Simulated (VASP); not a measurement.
# Si (Immm) in VASP: further runs

Si is run at these levels: PBE; tasks: single point.

All numbers are computed with VASP 6.6.1; they aren't measurements. Logs are shortened: lines on timing, memory, paths and dates and some standing lists are left out, and cuts for length are marked.

## Step 1: The cell of the first run

It takes space group Immm (No. 71, orthorhombic). Conventional cell: a = 3.861 Å, b = 6.608 Å, c = 6.775 Å, α = 90.00°, β = 90.00°, γ = 90.00°. Si (site symmetry m) has 4 Si at 2.36 to 2.42 Å within 3.1 Å.

## Step 2: Single point, PBE (strain +0.0125 x Voigt [1, -1, 0, 0, 0, 0])

File INCAR:

```
SYSTEM = Si
  ALGO = Normal
  EDIFF = 1E-7
  ENCUT = 520
  GGA = PE
  ISIF = 2
  ISMEAR = 0
  LASPH = .TRUE.
  LCHARG = .TRUE.
  LELF = .TRUE.
  LREAL = .FALSE.
  LVHAR = .TRUE.
  LWAVE = .FALSE.
  NBANDS = 16
  NELM = 80
  PREC = Accurate
  SIGMA = 0.05
```

File KPOINTS:

```
k-points
0
G
  10 10 10
  0 0 0
```

File POSCAR:

```
Si
1.0
   -3.3875862263      3.3039421219      1.9305129928
    3.3875862263     -3.3039421219      1.9305129928
    3.3875862263      3.3039421219     -1.9305129928
Si
4
Direct
    0.1786098831      0.1786098831      0.3572197663
    0.8213901169      0.8213901169      0.6427802337
    0.1786098831      0.8213901169      0.0000000000
    0.8213901169      0.1786098831      0.0000000000
```

Potentials or basis: VASP PAW PBE potentials, release 64 (Si).

The run is started by

```
$ cat potpaw_PBE.64/Si/POTCAR > POTCAR
$ mpirun -np 1 vasp_std > vasp.out
```

OUTCAR:

```text
SYSTEM = Si
   EDIFF = 1E-7
   ENCUT = 520
   GGA = PE
   ISIF = 2
   ISMEAR = 0
   LASPH = .TRUE.
   LREAL = .FALSE.
   NELM = 80
   PREC = Accurate

 ion  position               nearest neighbor table
   1  0.179  0.179  0.357-   2 2.36   2 2.36   4 2.36   3 2.42
   2  0.821  0.821  0.643-   1 2.36   1 2.36   3 2.36   4 2.42
   3  0.179  0.821  0.000-   4 2.36   4 2.36   2 2.36   1 2.42
   4  0.821  0.179  0.000-   3 2.36   3 2.36   1 2.36   2 2.42

  LATTYP: Found a body centered orthorhombic cell.
 ALAT       =     3.8610259856
 B/A-ratio  =     1.7114322122
 C/A-ratio  =     1.7547596100

  Lattice vectors:

 A1 = (  -3.3875862263,   3.3039421219,  -1.9305129928)
 A2 = (  -3.3875862263,  -3.3039421219,   1.9305129928)
 A3 = (   3.3875862263,   3.3039421219,   1.9305129928)

Analysis of symmetry for initial positions (statically):
=====================================================================
 Subroutine PRICEL returns:
 Original cell was already a primitive cell.

 Routine SETGRP: Setting up the symmetry group for a
 body centered orthorhombic supercell.

 Subroutine GETGRP returns: Found  8 space group operations
 (whereof  8 operations were pure point group operations)
 out of a pool of  8 trial point group operations.

The static configuration has the point symmetry D_2h.

Analysis of symmetry for dynamics (positions and initial velocities):
=====================================================================
 Subroutine PRICEL returns:
 Original cell was already a primitive cell.

 Routine SETGRP: Setting up the symmetry group for a
 body centered orthorhombic supercell.

 Subroutine GETGRP returns: Found  8 space group operations
 (whereof  8 operations were pure point group operations)
 out of a pool of  8 trial point group operations.

The dynamic configuration has the point symmetry D_2h.

 Subroutine INISYM returns: Found  8 space group operations
 (whereof  8 operations are pure point group operations),
 and found     1 'primitive' translations

----------------------------------------------------------------------------------------

                                     Primitive cell

  volume of cell :      86.4282

  direct lattice vectors                    reciprocal lattice vectors
    -3.387586226  3.303942122  1.930512993     0.000000000  0.151334370  0.258998516
     3.387586226 -3.303942122  1.930512993     0.147597719  0.000000000  0.258998516
     3.387586226  3.303942122 -1.930512993     0.147597719  0.151334370  0.000000000

  length of vectors
     5.110641291  5.110641291  5.110641291     0.299970537  0.298102865  0.211393421

  position of ions in fractional coordinates (direct lattice)
     0.178609883  0.178609883  0.357219766
     0.821390117  0.821390117  0.642780234
     0.178609883  0.821390117  0.000000000
     0.821390117  0.178609883  0.000000000

  ion indices of the primitive-cell ions
   primitive index   ion index
                 1           1
                 2           2
                 3           3
                 4           4

----------------------------------------------------------------------------------------

 KPOINTS: k-points

Automatic generation of k-mesh.
 Grid dimensions read from file:
 generate k-points for:   10   10   10

 Generating k-lattice:

  Cartesian coordinates                     Fractional coordinates (reciprocal lattice)
     0.000000000  0.015133437  0.025899852     0.100000000  0.000000000  0.000000000
     0.014759772  0.000000000  0.025899852     0.000000000  0.100000000  0.000000000
     0.014759772  0.015133437  0.000000000     0.000000000  0.000000000  0.100000000

  Length of vectors
     0.029997054  0.029810286  0.021139342

  Shift w.r.t. Gamma in fractional coordinates (k-lattice)
     0.000000000  0.000000000  0.000000000

 Subroutine IBZKPT returns following result:
 ===========================================

 Found    171 irreducible k-points:

 Following reciprocal coordinates:
            Coordinates               Weight
  0.000000  0.000000  0.000000      1.000000
  0.100000 -0.000000  0.000000      4.000000
  0.200000 -0.000000  0.000000      4.000000
  0.300000  0.000000 -0.000000      4.000000
  0.400000 -0.000000  0.000000      4.000000
  0.500000  0.000000  0.000000      2.000000
[... 16 lines left out ...]
 -0.400000  0.200000 -0.000000      8.000000
 -0.300000  0.200000  0.000000      8.000000
 [... further k-points ...]
   k-points           NKPTS =    171   k-points in BZ     NKDIM =    171   number of bands    NBANDS=     16
   number of dos      NEDOS =    301   number of ions     NIONS =      4
   total plane-waves  NPLWV =  64000
   dimension x,y,z NGX =    40 NGY =   40 NGZ =   40
   dimension x,y,z NGXF=    80 NGYF=   80 NGZF=   80
   ions per type =               4
   NGX,Y,Z   is equivalent  to a cutoff of  13.01, 13.01, 13.01 a.u.
   NGXF,Y,Z  is equivalent  to a cutoff of  26.02, 26.02, 26.02 a.u.
 SYSTEM =  Si
   PREC   = accura    normal or accurate (medium, high low for compatibility)
   ISTART =      0    job   : 0-new  1-cont  2-samecut
   ICHARG =      2    charge: 1-file 2-atom 10-const
   ISPIN  =      1    spin polarized calculation?
   LNONCOLLINEAR =      F non collinear calculations
   LSORBIT =      F    spin-orbit coupling
   LASPH  =      T    aspherical Exc in radial PAW
   ENCUT  =  520.0 eV  38.22 Ry    6.18 a.u.   9.50  9.50  9.50*2*pi/ulx,y,z
   NELM   =     80;   NELMIN=  2; NELMDL= -5     # of ELM steps
   EDIFF  = 0.1E-06   stopping-criterion for ELM
   LREAL  =      F    real-space projection
   EDIFFG = 0.1E-05   stopping-criterion for IOM
   NSW    =      0    number of steps for IOM
   IBRION =     -1    ionic relax: 0-MD 1-quasi-New 2-CG
   NFREE  =      0    steps in history (QN), initial steepest desc. (CG)
   ISIF   =      2    stress and relaxation
   ISYM   =      2    0-nonsym 1-usesym 2-fastsym
   POTIM  = 0.5000    time-step for ionic-motion
   TEBEG  =    0.0;   TEEND  =   0.0 temperature during run
   PSTRESS=    0.0 pullay stress
   NELECT =      16.0000    total number of electrons
   NUPDOWN=      -1.0000    fix difference up-down
   EMIN   =  10.00;   EMAX   =-10.00  energy-range for DOS
   EFERMI =   0.00;   METHOD = LEGACY
   ISMEAR =     0;   SIGMA  =   0.05  broadening in eV -4-tet -1-fermi 0-gaus
   EFERMI_NEDOS =   21; number of points for ismear=-14 and -15
   IALGO  =     38    algorithm
   IMIX   =      4    mixing-type and parameters
     AMIX     =   0.40;   BMIX     =  1.00
     AMIX_MAG =   1.60;   BMIX_MAG =  1.00
  volume/ion in A,a.u.               =      21.61       145.81
  Fermi-wavevector in a.u.,A,eV,Ry     =   0.933032  1.763174 11.844522  0.870548
  Thomas-Fermi vector in A             =   2.059691
   LORBIT       =      0    0 simple, 1 ext, 2 COOP (PROOUT), +10 PAW based schemes
   GGA     = PE    functional components
   LHFCALC =     F    Hartree Fock is set to
   AEXX    =    0.0000 exact exchange contribution
   IVDW    =     0    specifies the selected vdW correction
   LEPSILON=     F    determine dielectric tensor
   LRPA    =     F    only Hartree local field effects (RPA)
 non-spin polarized calculation
 Gauss-broadening in eV      SIGMA  =   0.05
  energy-cutoff  :      520.00
  volume of cell :       86.43
 maximum number of plane-waves:      2357
 NGX is ok and might be reduce to    40

 number of electron      16.0000000 magnetization

 Free energy of the ion-electron system (eV)
  ---------------------------------------------------
  ext. energy  EPLUGINS =         0.00000000
  ---------------------------------------------------
  free energy    TOTEN  =       -21.28019485 eV

  energy without entropy =      -21.28019485  energy(sigma->0) =      -21.28019485

 E-fermi :   5.5036     XC(G=0):  -9.0194

 val. band max:        5.3402197492   @ k =   0.5000   0.5000   0.5000
 cond. band min:       5.6780407686   @ k =  -0.1000  -0.2000   0.1000
 fundamental gap:      0.3378210194
 Fermi energy:         5.5036150741

 k-point     1 :       0.0000    0.0000    0.0000
  band No.  band energies     occupation
      1      -6.6469      2.00000
      2      -2.4944      2.00000
      3      -0.3840      2.00000
      4      -0.1043      2.00000
      5       1.5875      2.00000
      6       3.7545      2.00000
[... 8 lines left out ...]
     15      10.8035      0.00000
     16      12.2085      0.00000

 k-point     2 :       0.1000   -0.0000    0.0000
  band No.  band energies     occupation
      1      -6.5370      2.00000
      2      -2.5303      2.00000
      3      -0.2597      2.00000
      4      -0.2175      2.00000
      5       1.6930      2.00000
      6       3.2456      2.00000
[... 8 lines left out ...]
     15      10.3505      0.00000
     16      12.7731      0.00000

 k-point     3 :       0.2000   -0.0000    0.0000
  band No.  band energies     occupation
      1      -6.2129      2.00000
      2      -2.5677      2.00000
      3      -0.6948      2.00000
      4       0.0554      2.00000
      5       1.8489      2.00000
      6       2.2695      2.00000
[... 8 lines left out ...]
     15      10.7472      0.00000
     16      12.0855      0.00000

 k-point     4 :       0.3000    0.0000   -0.0000
  band No.  band energies     occupation
      1      -5.6987      2.00000
      2      -2.5150      2.00000
      3      -1.4202      2.00000
      4      -0.1069      2.00000
      5       1.4525      2.00000
      6       1.9794      2.00000
[... 8 lines left out ...]
     15      11.6537      0.00000
     16      11.7333      0.00000
[... 324 lines left out ...]
 k-point    22 :       0.5000    0.2000   -0.0000
  band No.  band energies     occupation
      1      -5.2359      2.00000
      2      -3.4608      2.00000
      3      -1.7336      2.00000
      4       0.2214      2.00000
      5       1.1854      2.00000
      6       2.5718      2.00000
[... 8 lines left out ...]
     15      11.6177      0.00000
     16      11.9117      0.00000

 k-point    23 :      -0.4000    0.2000   -0.0000
  band No.  band energies     occupation
      1      -5.8017      2.00000
      2      -3.5846      2.00000
      3      -1.0280      2.00000
      4       0.5996      2.00000
      5       1.8759      2.00000
      6       2.6338      2.00000
[... 8 lines left out ...]
     15      11.0998      0.00000
     16      11.5120      0.00000

 k-point    24 :      -0.3000    0.2000    0.0000
  band No.  band energies     occupation
      1      -6.2170      2.00000
      2      -3.5101      2.00000
      3      -0.4958      2.00000
      4       0.3365      2.00000
      5       2.7776      2.00000
      6       2.9401      2.00000
[... 8 lines left out ...]
     15      11.3479      0.00000
     16      11.8117      0.00000

 [... further k-points ...]

------------------------ aborting loop because EDIFF is reached ----------------------------------------

  FORCE on cell =-STRESS in cart. coord.  units (eV):
  Direction    XX          YY          ZZ          XY          YZ          ZX
  --------------------------------------------------------------------------------------
  -------------------------------------------------------------------------------------
  Total       -1.1993623      1.2449499     -0.0467527      0.0000000      0.0000000      0.0000000
  in kB      -22.2333789     23.0784668     -0.8666866      0.0000000      0.0000000      0.0000000
  external PRESSURE =      -0.0071995 kB  Pullay stress =       0.0000000 kB

 VOLUME and BASIS-vectors are now :
 -----------------------------------------------------------------------------
  energy-cutoff  :      520.00
  volume of cell :       86.43
      direct lattice vectors                 reciprocal lattice vectors
    -3.387586226  3.303942122  1.930512993     0.000000000  0.151334370  0.258998516
     3.387586226 -3.303942122  1.930512993     0.147597719  0.000000000  0.258998516
     3.387586226  3.303942122 -1.930512993     0.147597719  0.151334370  0.000000000

 POSITION                                       TOTAL-FORCE (eV/Angst)
 -----------------------------------------------------------------------------------
      1.21011      1.18023     -0.00000        -0.172746      0.200502     -0.000000
      2.17747      2.12371      1.93051         0.172746     -0.200502     -0.000000
      2.17747     -2.12371      1.93051         0.172746      0.200502     -0.000000
     -2.17747      2.12371      1.93051        -0.172746     -0.200502      0.000000
 -----------------------------------------------------------------------------------
    total drift:                               -0.000000     -0.000000      0.000000

  FREE ENERGIE OF THE ION-ELECTRON SYSTEM (eV)
  ---------------------------------------------------
  free  energy   TOTEN  =       -21.2801948496 eV

  energy  without entropy=      -21.2801948483  energy(sigma->0) =      -21.28019485
```

Run time: 2.5 min. Hardware: 1 thread of Intel Xeon Platinum 8488C (Sapphire Rapids), shared host; peak memory 0.33 GiB.

What came out:

| Item | Value |
| --- | --- |
| Free energy | -21.2802 eV |
| Pressure | 0.0 GPa |
| Largest force | 0.265 eV/Å |
| Band gap on the k mesh | 0.34 eV (least direct gap 0.38 eV) |

Forces in eV/Å, atoms in the order of the input:
```
Si  -0.173  0.201  0.000
Si   0.173 -0.201  0.000
Si   0.173  0.201  0.000
Si  -0.173 -0.201  0.000
```

Stress tensor (GPa, compression positive):
```
-2.22  0.00  0.00
 0.00  2.31  0.00
 0.00  0.00 -0.09
```

Caveat: the cell differs from its parent crystal (strain +0.0125 x Voigt [1, -1, 0, 0, 0, 0]). A k mesh can miss the band edges.

(Continued in part 2 of 2.)
